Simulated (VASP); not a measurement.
# Os (Im-3m) in VASP: a series of runs, part 2 of 2

VASP 6.6.1.

## 3. Single point, HSE06

File POSCAR:

```
Os
1.0
   -1.5463272233      1.5463272233      1.5463272233
    1.5463272233     -1.5463272233      1.5463272233
    1.5463272233      1.5463272233     -1.5463272233
Os
1
Direct
    0.0000000000      0.0000000000      0.0000000000
```

File INCAR.step1:

```
SYSTEM = Os
PREC     = Accurate       ! precision mode
ENCUT    = 520            ! plane-wave cutoff, eV
EDIFF    = 1E-5           ! SCF threshold, eV
ISMEAR   = -1             ! smearing method
SIGMA    = 0.1            ! smearing width, eV
LREAL    = .False.        ! projectors in reciprocal space
LASPH    = .True.         ! aspherical terms in the spheres
NELM     = 120            ! most SCF steps
ALGO     = Normal         ! electronic algorithm
ISIF     = 2              ! what is computed and relaxed
LWAVE    = .True.         ! write WAVECAR
NBANDS   = 10             ! bands
GGA      = PE             ! functional
GGA_COMPAT= .False.
```

File INCAR.step2:

```
SYSTEM = Os
PREC     = Accurate       ! precision mode
ENCUT    = 520            ! plane-wave cutoff, eV
EDIFF    = 1E-6           ! SCF threshold, eV
ISMEAR   = -1             ! smearing method
SIGMA    = 0.1            ! smearing width, eV
LREAL    = .False.        ! projectors in reciprocal space
LASPH    = .True.         ! aspherical terms in the spheres
NELM     = 120            ! most SCF steps
ALGO     = Normal         ! electronic algorithm
ISIF     = 2              ! what is computed and relaxed
LWAVE    = .False.        ! write WAVECAR
LCHARG   = .True.         ! write CHGCAR
GGA      = PE             ! functional
LHFCALC  = .True.         ! exact exchange
HFSCREEN = 0.2079         ! screening, 1/A
PRECFOCK = Normal       
LELF     = .True.         ! ELF
LVHAR    = .True.       
NBANDS   = 10             ! bands
ISTART   = 1            
GGA_COMPAT= .False.
```

File KPOINTS:

```
Automatic mesh
0
Gamma
  7 7 7
  0 0 0
```

Potentials or basis: VASP PAW PBE potentials, release 64 (Os).

Started as:

```bash
> cat potpaw_PBE.64/Os/POTCAR > POTCAR
> cp INCAR.step1 INCAR
> mpirun -np 1 vasp_std > vasp.out
> cp INCAR.step2 INCAR
> mpirun -np 1 vasp_std > vasp.out
```

OUTCAR:

```text
SYSTEM = Os
   PREC = Accurate
   ENCUT = 520
   EDIFF = 1E-6
   ISMEAR = -1
   LREAL = .False.
   LASPH = .True.
   NELM = 120
   ISIF = 2
   GGA = PE
   LHFCALC = .True.
   HFSCREEN = 0.2079
   PRECFOCK = Normal
   ISTART = 1

 ion  position               nearest neighbor table
   1  0.000  0.000  0.000-

  LATTYP: Found a body centered cubic cell.
 ALAT       =     3.0926544466

  Lattice vectors:

 A1 = (  -1.5463272233,   1.5463272233,   1.5463272233)
 A2 = (   1.5463272233,  -1.5463272233,   1.5463272233)
 A3 = (   1.5463272233,   1.5463272233,  -1.5463272233)

Analysis of symmetry for initial positions (statically):
=====================================================================
 Subroutine PRICEL returns:
 Original cell was already a primitive cell.

 Routine SETGRP: Setting up the symmetry group for a
 body centered cubic supercell.

 Subroutine GETGRP returns: Found 48 space group operations
 (whereof 48 operations were pure point group operations)
[... 167 lines left out ...]
 cond. band min:       8.5850113276   @ k =   0.2857   0.2857   0.0000
 fundamental gap:      0.0852786074
 Fermi energy:         8.5384069894

 k-point     1 :       0.0000    0.0000    0.0000
  band No.  band energies     occupation
      1      -3.2583      2.00000
      2       4.6451      2.00000
      3       4.6451      2.00000
      4       4.6451      2.00000
      5       8.7305      0.25560
      6       8.7305      0.25557
      7      25.9662      0.00000
      8      25.9662      0.00000
      9      25.9662      0.00000
     10      37.9037      0.00000
[... 235 lines left out ...]
 k-point    20 :      -0.4286    0.4286    0.4286
  band No.  band energies     occupation
      1       0.9348      2.00000
      2       1.0580      2.00000
      3       9.9049      0.00000
      4       9.9049      0.00000
      5      10.7633      0.00000
      6      15.3646      0.00000
      7      18.9381      0.00000
      8      18.9381      0.00000
      9      26.5759      0.00000
     10      31.7181      0.00000

------------------------ aborting loop because EDIFF is reached ----------------------------------------

  FORCE on cell =-STRESS in cart. coord.  units (eV):
  Direction    XX          YY          ZZ          XY          YZ          ZX
  --------------------------------------------------------------------------------------
  -------------------------------------------------------------------------------------
  Total       -1.1342916     -1.1342916     -1.1342916      0.0000000     -0.0000000      0.0000000
  in kB     -122.8771385   -122.8771385   -122.8771385      0.0000000     -0.0000000      0.0000000
  external PRESSURE =    -122.8771385 kB  Pullay stress =       0.0000000 kB

 VOLUME and BASIS-vectors are now :
 -----------------------------------------------------------------------------
  energy-cutoff  :      520.00
  volume of cell :       14.79
      direct lattice vectors                 reciprocal lattice vectors
    -1.546327223  1.546327223  1.546327223     0.000000000  0.323346826  0.323346826
     1.546327223 -1.546327223  1.546327223     0.323346826  0.000000000  0.323346826
     1.546327223  1.546327223 -1.546327223     0.323346826  0.323346826  0.000000000

 POSITION                                       TOTAL-FORCE (eV/Angst)
 -----------------------------------------------------------------------------------
      0.00000      0.00000      0.00000        -0.000000      0.000000      0.000000
 -----------------------------------------------------------------------------------
    total drift:                               -0.000002     -0.000000     -0.000001

  FREE ENERGIE OF THE ION-ELECTRON SYSTEM (eV)
  ---------------------------------------------------
  free  energy   TOTEN  =       -12.0215471639 eV

  energy  without entropy=      -11.9929585981  energy(sigma->0) =      -12.00725288
```

OUTCAR.step1:

```text
SYSTEM = Os
   PREC = Accurate
   ENCUT = 520
   EDIFF = 1E-5
   ISMEAR = -1
   LREAL = .False.
[... 470 lines left out ...]
 -----------------------------------------------------------------------------------
      0.00000      0.00000      0.00000         0.000000      0.000000     -0.000000
 -----------------------------------------------------------------------------------
    total drift:                                0.000000      0.000000      0.000000

  FREE ENERGIE OF THE ION-ELECTRON SYSTEM (eV)
  ---------------------------------------------------
  free  energy   TOTEN  =       -10.4034232960 eV

  energy  without entropy=      -10.3545163409  energy(sigma->0) =      -10.37896982
```

OSZICAR.step1:

```text
N       E                     dE             d eps       ncg     rms          rms(c)
DAV:   1     0.319920936718E+02    0.31992E+02   -0.38646E+03   408   0.714E+02
DAV:   2    -0.996633230789E+01   -0.41958E+02   -0.39445E+02   410   0.190E+02
DAV:   3    -0.110383900084E+02   -0.10721E+01   -0.10610E+01   452   0.277E+01
DAV:   4    -0.110422395558E+02   -0.38495E-02   -0.38493E-02   444   0.175E+00
DAV:   5    -0.110422523996E+02   -0.12844E-04   -0.12843E-04   442   0.938E-02    0.157E+01
DAV:   6    -0.105445563346E+02    0.49770E+00   -0.57759E-01   464   0.592E+00    0.724E+00
DAV:   7    -0.104070820002E+02    0.13747E+00   -0.40910E-01   502   0.472E+00    0.583E-01
DAV:   8    -0.104044257051E+02    0.26563E-02   -0.19086E-03   412   0.387E-01    0.364E-01
DAV:   9    -0.104034209023E+02    0.10048E-02   -0.72497E-04   432   0.274E-01    0.206E-02
DAV:  10    -0.104034232960E+02   -0.23937E-05   -0.76039E-06   334   0.204E-02
   1 F= -.10403423E+02 E0= -.10378970E+02  d E =-.489070E-01
```

Wall time 11 min (1 thread of Intel Xeon (Emerald Rapids), shared host); peak memory 0.24 GiB.

Results:

- Free energy: -12.0215 eV
- Pressure: -12.3 GPa
- Band gap on the k mesh: zero (bands 4 and 5 overlap by 3.58 eV)

Caveat: the k points lie up to 0.41 Å⁻¹ apart, too coarse for converged energies and pressures of a metal; the PAW data sets were made with another functional, which shifts forces and pressure a little; spin-orbit coupling is left out, which moves the levels of the heavy elements.

The gap in the log of VASP goes by the Fermi energy; the results here count the filled bands.